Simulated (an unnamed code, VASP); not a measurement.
# One calculation of Al2O3, two programs

```xyz
10
Lattice="3.0381 0.0000 0.0000 0.0000 3.5236 0.0000 0.0000 0.0001 8.9824" Properties=species:S:1:pos:R:3 pbc="T T T"
Al    0.7387    2.6959    7.8277
Al    3.7767    2.6957    2.7505
Al   -0.7804    1.7763    5.2891
Al    2.2577    0.9227    0.7979
O     2.2577    2.6454    3.6743
O     2.2577    2.6839    0.7980
O     0.7387    0.9712    5.2893
O    -0.7804    2.6455    6.9039
O     0.7387    0.9196    8.4999
O     0.7387    0.9195    2.0784
```

Alike in both runs: functional PBE; dispersion D3(BJ); k mesh 8 × 6 × 4; occupations gaussian, width 0.02 eV; no spin polarisation.

The unnamed code relaxed the structure, and its values are those at the end. VASP's run is a single point on that final structure, the one shown.

```csv
,VASP,unnamed code
version,VASP 6.6.1,unnamed code
potentials or method,"VASP PAW PBE potentials, release 64 (Al, O), cutoff 520 eV","scalar-relativistic, plane waves, PAW"
valence electrons in the cell,48,48
```

```tsv
	VASP	unnamed code	unnamed code less VASP
gap on the k mesh at the Fermi level (eV)	3.78	3.80	+0.020
least direct gap on the mesh (eV)	4.33	4.34	+0.016
pressure (GPa)	-0.1	0.0	+0.07
rms of the force components (eV/Å)	0.007	0.001	-0.0063
```

Run times:

- unnamed code: 165 s of wall time on 1 thread of an Intel Xeon at 2.7 GHz, started by `dft run input.yaml --threads 1 --pin off --max-ram 2560MiB --backend cpu --events-out ev --progress --plain --runs-dir out`.

Each time is that of a single run on a host shared with other jobs, which can slow it. The unnamed code's time covers its whole relaxation, of 7 steps. The unnamed code was a development build. These times show the scale of the cost.
